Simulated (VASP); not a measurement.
AlIn3N4:

```
CELL_PARAMETERS angstrom
3.61196 -5.10808 0.00000
3.61196 5.10808 0.00000
0.00000 0.00000 3.61196
ATOMIC_POSITIONS crystal
Al 0.50000 0.50000 0.50000
In 0.50000 0.00000 0.00000
In 0.00000 0.00000 0.50000
In 0.00000 0.50000 0.00000
N 0.75000 0.75000 0.00000
N 0.75000 0.25000 0.50000
N 0.25000 0.75000 0.50000
N 0.25000 0.25000 0.00000
```

* Program: VASP 6.6.1
* Task: relaxation of cell and atoms
* Functional: PBE
* Potentials or basis: VASP PAW PBE potentials, release 64 (Al, In_d, N)
* Cutoff: 600 eV
* k mesh: 4 × 4 × 6
* Occupations: gaussian, width 0.1 eV
* Spin: no spin polarisation

At the start: pressure -25.5 GPa; volume 16.66 Å³/atom.

Task: Where does the relaxation end?

Result: Over 11 steps the energy falls by 559.5 meV/atom and the volume is 11.94 Å³/atom (-28.4 %); space group Cmmm (No. 65, to 0.1 Å) before and after.

The path:
```tsv
step	energy change (eV)	largest force (eV/Å)	pressure (GPa)	volume (Å³)
1	0.0000	0.7360	-25.52	133.28
2	-3.7807	1.9148	18.38	88.36
3	-4.1619	1.5988	0.40	96.04
4	-4.1604	1.6232	1.66	95.37
5	-4.4168	0.6343	2.38	94.42
6	-4.4573	0.0981	3.27	93.86
7	-4.4568	0.0504	-3.20	97.36
8	-4.4753	0.0544	-0.07	95.57
9	-4.4753	0.0552	-0.01	95.54
10	-4.4757	0.0444	0.03	95.51
11	-4.4757	0.0379	0.06	95.49
```

Final structure:
```
Al In N
1.0
     3.24206   -4.56862    0.00000
     3.24206    4.56862    0.00000
     0.00000    0.00000    3.22354
Al In N
1 3 4
Direct
  0.50000 0.50000 0.50000
  0.50000 0.00000 0.00000
  0.00000 0.00000 0.50000
  0.00000 0.50000 0.00000
  0.72656 0.72656 0.00000
  0.73752 0.26248 0.50000
  0.26248 0.73752 0.50000
  0.27344 0.27344 0.00000
```

Caveat: the volume moved by over 15 % at a fixed basis, so the end points are rough.

The PBE cell relaxation behind this (8 atoms in its input) took 44 min (wall time) on one MPI rank of virtual AMD Turin. Command: `mpirun -np 1 vasp_std > vasp.out`. The host was shared, so the time is rough.
